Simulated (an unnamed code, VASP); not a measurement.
# LiMgCl2 in VASP and in the unnamed code

```
CELL_PARAMETERS angstrom
-0.00655 -0.00171 4.19877
4.83286 -0.00776 -0.00965
-0.01752 9.56997 -0.00430
ATOMIC_POSITIONS crystal
Li 0.49923 0.49830 0.24948
Li 0.49978 0.49761 0.74905
Mg 0.99522 0.99935 0.00030
Mg 0.99731 0.00276 0.50017
Cl 0.26405 0.00004 0.25110
Cl 0.26414 0.00030 0.74947
Cl 0.73784 0.49897 0.00042
Cl 0.74243 0.50268 0.50001
```

Change from the starting cell: cell x2, atoms moved at random (sigma 0.05 Å) and cell strained at random (1.5 %), then relaxed without symmetry.

Alike in both runs: functional PBE; k mesh 6 × 4 × 2; occupations gaussian, width 0.2 eV; no spin polarisation.

The unnamed code relaxed the structure, and its values are those at the end. VASP's run is a single point on that final structure, the one shown.

|  | VASP | unnamed code |
| --- | --- | --- |
| version | VASP 6.6.1 | unnamed code |
| potentials or method | VASP PAW PBE potentials, release 64 (Li_sv, Mg, Cl), cutoff 520 eV | scalar-relativistic, plane waves, PAW |
| valence electrons in the cell | 38 | 54 |

The unnamed code gave:

* gap on the k mesh at the Fermi level (eV): none
* rms of the force components (eV/Å): 0.003

**Question.** Estimate VASP's values.

**Answer.** gap on the k mesh at the Fermi level (eV): none; rms of the force components (eV/Å): 0.004.

A gap of «none» marks a metal or a gap that the smearing closes. With one functional, cell and mesh, what is left measures potentials, basis and numerics. VASP's potentials hold 38 valence electrons a cell and the unnamed code's 54, so a difference there can come from the potentials and not from the codes.

Noted on VASP's run: the cutoff is short for stress, so the pressure is rough.

Cost of the runs:

- unnamed code: 67 s of wall time on 1 thread of an Arm Neoverse V2, started by `dft run input.yaml --threads 1 --pin off --max-ram 2560MiB --backend cpu --events-out ev --progress --plain --runs-dir out`.

Each run was timed once on a host shared with other jobs, which can slow it. The unnamed code's time covers its whole relaxation, of 5 steps. The unnamed code was a development build.
